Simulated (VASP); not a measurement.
# FePt (P4/mmm) in VASP: single point with PBE

Aim: the single point of FePt with PBE.

Program: VASP 6.6.1. These are calculated values, not measurements. Logs are shortened: lines on timing, memory, paths and dates and some standing lists are left out, and cuts for length are marked.

### 1 The cell of the first run

It takes space group P4/mmm (No. 123, tetragonal). The conventional cell has a = 2.724 Å, b = 2.724 Å, c = 3.720 Å, α = 90.00°, β = 90.00°, γ = 90.00°. Within 3.5 Å of Fe (site symmetry 4/mmm) lie 8 Pt at 2.68 Å and 4 Fe at 2.72 Å. Pt (site symmetry 4/mmm) has 8 Fe at 2.68 Å and 4 Pt at 2.72 Å within 3.5 Å.

### 2 Single point, PBE, collinear spin, ferromagnetic start

Contents of INCAR:

```
SYSTEM = FePt
ALGO     = Normal         ! electronic algorithm
EDIFF    = 1E-6           ! SCF threshold, eV
ENCUT    = 520            ! plane-wave cutoff, eV
GGA      = PE             ! functional
ISIF     = 2              ! what is computed and relaxed
ISMEAR   = -1             ! smearing method
ISPIN    = 2              ! spin polarisation
LASPH    = .TRUE.         ! aspherical terms in the spheres
LCHARG   = .FALSE.        ! write CHGCAR
LMAXMIX  = 4              ! l up to which the mixer works
LORBIT   = 11             ! projections on sites
LREAL    = .FALSE.        ! projectors in reciprocal space
LWAVE    = .FALSE.        ! write WAVECAR
MAGMOM   = 3 0            ! initial moments
NBANDS   = 20             ! bands
NELM     = 150            ! most SCF steps
PREC     = Accurate       ! precision mode
SIGMA    = 0.05           ! smearing width, eV
```

Contents of KPOINTS:

```
k-points
0
G
  12 12 9
  0 0 0
```

Contents of POSCAR:

```
FePt
1.0
    2.7235000000      0.0000000000      0.0000000000
    0.0000000000      2.7235000000      0.0000000000
    0.0000000000      0.0000000000      3.7200000000
Fe Pt
1 1
Direct
    0.0000000000      0.0000000000      0.0000000000
    0.5000000000      0.5000000000      0.5000000000
```

Potentials or basis: VASP PAW PBE potentials, release 64 (Fe, Pt).

Started as:

```
> cat potpaw_PBE.64/Fe/POTCAR potpaw_PBE.64/Pt/POTCAR > POTCAR
> mpirun -np 1 vasp_std > vasp.out
```

OUTCAR:

```text
SYSTEM = FePt
   EDIFF = 1E-6
   ENCUT = 520
   GGA = PE
   ISIF = 2
   ISMEAR = -1
   ISPIN = 2
   LASPH = .TRUE.
   LORBIT = 11
   LREAL = .FALSE.
   NELM = 150
   PREC = Accurate

 ion  position               nearest neighbor table
   1  0.000  0.000  0.000-   2 2.68   2 2.68   2 2.68   2 2.68   2 2.68   2 2.68   2 2.68   2 2.68

   2  0.500  0.500  0.500-   1 2.68   1 2.68   1 2.68   1 2.68   1 2.68   1 2.68   1 2.68   1 2.68

  LATTYP: Found a simple tetragonal cell.
 ALAT       =     2.7235000000
 C/A-ratio  =     1.3658894804

  Lattice vectors:

 A1 = (   2.7235000000,   0.0000000000,   0.0000000000)
 A2 = (   0.0000000000,   2.7235000000,   0.0000000000)
 A3 = (   0.0000000000,   0.0000000000,   3.7200000000)

Analysis of symmetry for initial positions (statically):
=====================================================================
 Subroutine PRICEL returns:
 Original cell was already a primitive cell.

 Routine SETGRP: Setting up the symmetry group for a
 simple tetragonal supercell.

 Subroutine GETGRP returns: Found 16 space group operations
 (whereof 16 operations were pure point group operations)
 out of a pool of 16 trial point group operations.

The static configuration has the point symmetry D_4h.

Analysis of symmetry for dynamics (positions and initial velocities):
=====================================================================
 Subroutine PRICEL returns:
 Original cell was already a primitive cell.

 Routine SETGRP: Setting up the symmetry group for a
 simple tetragonal supercell.

 Subroutine GETGRP returns: Found 16 space group operations
 (whereof 16 operations were pure point group operations)
 out of a pool of 16 trial point group operations.

The dynamic configuration has the point symmetry D_4h.

Analysis of structural, dynamic, and magnetic symmetry:
=====================================================================
 Subroutine PRICEL returns:
 Original cell was already a primitive cell.

 Routine SETGRP: Setting up the symmetry group for a
 simple tetragonal supercell.

 Subroutine GETGRP returns: Found 16 space group operations
 (whereof 16 operations were pure point group operations)
 out of a pool of 16 trial point group operations.

The overall configuration has the point symmetry D_4h.

 Subroutine INISYM returns: Found 16 space group operations
 (whereof 16 operations are pure point group operations),
 and found     1 'primitive' translations

----------------------------------------------------------------------------------------

                                     Primitive cell

  volume of cell :      27.5929

  direct lattice vectors                    reciprocal lattice vectors
     2.723500000  0.000000000  0.000000000     0.367174592  0.000000000  0.000000000
     0.000000000  2.723500000  0.000000000     0.000000000  0.367174592  0.000000000
     0.000000000  0.000000000  3.720000000     0.000000000  0.000000000  0.268817204

  length of vectors
     2.723500000  2.723500000  3.720000000     0.367174592  0.367174592  0.268817204

  position of ions in fractional coordinates (direct lattice)
     0.000000000  0.000000000  0.000000000
     0.500000000  0.500000000  0.500000000

  ion indices of the primitive-cell ions
   primitive index   ion index
                 1           1
                 2           2

----------------------------------------------------------------------------------------

 KPOINTS: k-points

Automatic generation of k-mesh.
 Grid dimensions read from file:
 generate k-points for:   12   12    9

 Generating k-lattice:

  Cartesian coordinates                     Fractional coordinates (reciprocal lattice)
     0.030597883  0.000000000  0.000000000     0.083333333  0.000000000  0.000000000
     0.000000000  0.030597883  0.000000000     0.000000000  0.083333333  0.000000000
     0.000000000  0.000000000  0.029868578     0.000000000  0.000000000  0.111111111

  Length of vectors
     0.030597883  0.030597883  0.029868578

  Shift w.r.t. Gamma in fractional coordinates (k-lattice)
     0.000000000  0.000000000  0.000000000

 Subroutine IBZKPT returns following result:
 ===========================================

 Found    140 irreducible k-points:

 Following reciprocal coordinates:
            Coordinates               Weight
  0.000000  0.000000  0.000000      1.000000
  0.083333  0.000000  0.000000      4.000000
  0.166667  0.000000  0.000000      4.000000
  0.250000  0.000000  0.000000      4.000000
  0.333333  0.000000  0.000000      4.000000
  0.416667  0.000000  0.000000      4.000000
[... 16 lines left out ...]
  0.333333  0.333333  0.000000      4.000000
  0.416667  0.333333  0.000000      8.000000
 [... further k-points ...]
   k-points           NKPTS =    140   k-points in BZ     NKDIM =    140   number of bands    NBANDS=     20
   number of dos      NEDOS =    301   number of ions     NIONS =      2
   total plane-waves  NPLWV =  11200
   dimension x,y,z NGX =    20 NGY =   20 NGZ =   28
   dimension x,y,z NGXF=    40 NGYF=   40 NGZF=   56
   ions per type =               1   1
   NGX,Y,Z   is equivalent  to a cutoff of  12.21, 12.21, 12.51 a.u.
   NGXF,Y,Z  is equivalent  to a cutoff of  24.42, 24.42, 25.03 a.u.
 SYSTEM =  FePt
   PREC   = accura    normal or accurate (medium, high low for compatibility)
   ISTART =      0    job   : 0-new  1-cont  2-samecut
   ICHARG =      2    charge: 1-file 2-atom 10-const
   ISPIN  =      2    spin polarized calculation?
   LNONCOLLINEAR =      F non collinear calculations
   LSORBIT =      F    spin-orbit coupling
   LASPH  =      T    aspherical Exc in radial PAW
   ENCUT  =  520.0 eV  38.22 Ry    6.18 a.u.   5.06  5.06  6.92*2*pi/ulx,y,z
   NELM   =    150;   NELMIN=  2; NELMDL= -5     # of ELM steps
   EDIFF  = 0.1E-05   stopping-criterion for ELM
   LREAL  =      F    real-space projection
   EDIFFG = 0.1E-04   stopping-criterion for IOM
   NSW    =      0    number of steps for IOM
   IBRION =     -1    ionic relax: 0-MD 1-quasi-New 2-CG
   NFREE  =      0    steps in history (QN), initial steepest desc. (CG)
   ISIF   =      2    stress and relaxation
   ISYM   =      2    0-nonsym 1-usesym 2-fastsym
   POTIM  = 0.5000    time-step for ionic-motion
   TEBEG  =    0.0;   TEEND  =   0.0 temperature during run
   PSTRESS=    0.0 pullay stress
   NELECT =      18.0000    total number of electrons
   NUPDOWN=      -1.0000    fix difference up-down
   EMIN   =  10.00;   EMAX   =-10.00  energy-range for DOS
   EFERMI =   0.00;   METHOD = LEGACY
   ISMEAR =    -1;   SIGMA  =   0.05  broadening in eV -4-tet -1-fermi 0-gaus
   EFERMI_NEDOS =   21; number of points for ismear=-14 and -15
   IALGO  =     38    algorithm
   IMIX   =      4    mixing-type and parameters
     AMIX     =   0.40;   BMIX     =  1.00
     AMIX_MAG =   1.60;   BMIX_MAG =  1.00
  volume/ion in A,a.u.               =      13.80        93.10
  Fermi-wavevector in a.u.,A,eV,Ry     =   1.419819  2.683070 27.427809  2.015887
  Thomas-Fermi vector in A             =   2.540800
   LORBIT       =     11    0 simple, 1 ext, 2 COOP (PROOUT), +10 PAW based schemes
   GGA     = PE    functional components
   LHFCALC =     F    Hartree Fock is set to
   AEXX    =    0.0000 exact exchange contribution
   IVDW    =     0    specifies the selected vdW correction
   LEPSILON=     F    determine dielectric tensor
   LRPA    =     F    only Hartree local field effects (RPA)
 spin polarized calculation
  energy-cutoff  :      520.00
  volume of cell :       27.59
 maximum number of plane-waves:       764
   NGX = 11   NGY = 11   NGZ = 13

 number of electron      17.9999997 magnetization       3.2843945

 Free energy of the ion-electron system (eV)
  ---------------------------------------------------
  ext. energy  EPLUGINS =         0.00000000
  ---------------------------------------------------
  free energy    TOTEN  =       -14.80452135 eV

  energy without entropy =      -14.79244999  energy(sigma->0) =      -14.79848567

 E-fermi :   8.6836     XC(G=0): -13.0580

 val. band max:        8.6796538163   @ k =   0.1667   0.0833   0.0000
 cond. band min:       8.6859360057   @ k =   0.3333   0.1667   0.0000
 fundamental gap:      0.0062821894
 Fermi energy:         8.6836029520

 spin component 1

 k-point     1 :       0.0000    0.0000    0.0000
  band No.  band energies     occupation
      1      -0.8886      1.00000
      2       2.3496      1.00000
      3       2.5264      1.00000
      4       5.2518      1.00000
      5       5.2518      1.00000
      6       5.7785      1.00000
[... 12 lines left out ...]
     19      30.2313      0.00000
     20      30.2313      0.00000
[... 507 lines left out ...]
 k-point    24 :       0.4167    0.3333    0.0000
  band No.  band energies     occupation
      1       2.3453      1.00000
      2       3.1198      1.00000
      3       3.2599      1.00000
      4       3.4648      1.00000
      5       6.3616      1.00000
      6       6.8864      1.00000
[... 12 lines left out ...]
     19      29.4877      0.00000
     20      29.6115      0.00000

 [... further k-points ...]

 spin component 2

 k-point     1 :       0.0000    0.0000    0.0000
  band No.  band energies     occupation
      1      -0.7543      1.00000
      2       2.9191      1.00000
      3       2.9256      1.00000
      4       6.3390      1.00000
      5       6.3390      1.00000
      6       7.9118      1.00000
[... 12 lines left out ...]
     19      30.3320      0.00000
     20      30.3320      0.00000
[... 507 lines left out ...]
 k-point    24 :       0.4167    0.3333    0.0000
  band No.  band energies     occupation
      1       2.7763      1.00000
      2       3.9012      1.00000
      3       3.9593      1.00000
      4       4.2678      1.00000
      5       6.8392      1.00000
      6       8.1495      0.99998
[... 12 lines left out ...]
     19      29.8618      0.00000
     20      29.9682      0.00000

 [... further k-points ...]

------------------------ aborting loop because EDIFF is reached ----------------------------------------

  FORCE on cell =-STRESS in cart. coord.  units (eV):
  Direction    XX          YY          ZZ          XY          YZ          ZX
  --------------------------------------------------------------------------------------
  -------------------------------------------------------------------------------------
  Total        0.4737723      0.4737723      0.6691529      0.0000000      0.0000000     -0.0000000
  in kB       27.5094900     27.5094900     38.8542230      0.0000000      0.0000000     -0.0000000
  external PRESSURE =      31.2910677 kB  Pullay stress =       0.0000000 kB

 VOLUME and BASIS-vectors are now :
 -----------------------------------------------------------------------------
  energy-cutoff  :      520.00
  volume of cell :       27.59
      direct lattice vectors                 reciprocal lattice vectors
     2.723500000  0.000000000  0.000000000     0.367174592  0.000000000  0.000000000
     0.000000000  2.723500000  0.000000000     0.000000000  0.367174592  0.000000000
     0.000000000  0.000000000  3.720000000     0.000000000  0.000000000  0.268817204

 POSITION                                       TOTAL-FORCE (eV/Angst)
 -----------------------------------------------------------------------------------
      0.00000      0.00000      0.00000         0.000000      0.000000      0.000000
      1.36175      1.36175      1.86000         0.000000      0.000000      0.000000
 -----------------------------------------------------------------------------------
    total drift:                                0.000000      0.000000      0.000000

  FREE ENERGIE OF THE ION-ELECTRON SYSTEM (eV)
  ---------------------------------------------------
  free  energy   TOTEN  =       -14.8045213479 eV

  energy  without entropy=      -14.7924499876  energy(sigma->0) =      -14.79848567

 total charge

# of ion       s       p       d       tot
------------------------------------------
    1        0.410   0.452   6.123   6.986
    2        0.715   0.665   8.056   9.436
--------------------------------------------------
tot          1.125   1.117  14.180  16.422

 magnetization (x)

# of ion       s       p       d       tot
------------------------------------------
    1        0.005  -0.008   2.930   2.927
    2       -0.026  -0.067   0.427   0.334
--------------------------------------------------
tot         -0.021  -0.075   3.357   3.261
```

Run time: 1.8 min. Hardware: 1 thread of Intel Xeon Platinum 8259CL at 2.50GHz (Skylake/Cascade Lake), shared host; peak memory 0.24 GiB.

Results:

* Free energy: -14.8045 eV
* Pressure: 3.1 GPa
* Net moment: 3.28 μB per cell
* Site moments: Fe +2.93; Pt +0.33 μB
* Valence electrons inside the program's atomic spheres: Fe 6.99; Pt 9.44

Caveat: the cell stands under pressure; spin-orbit coupling is left out, which moves the levels of the heavy elements.
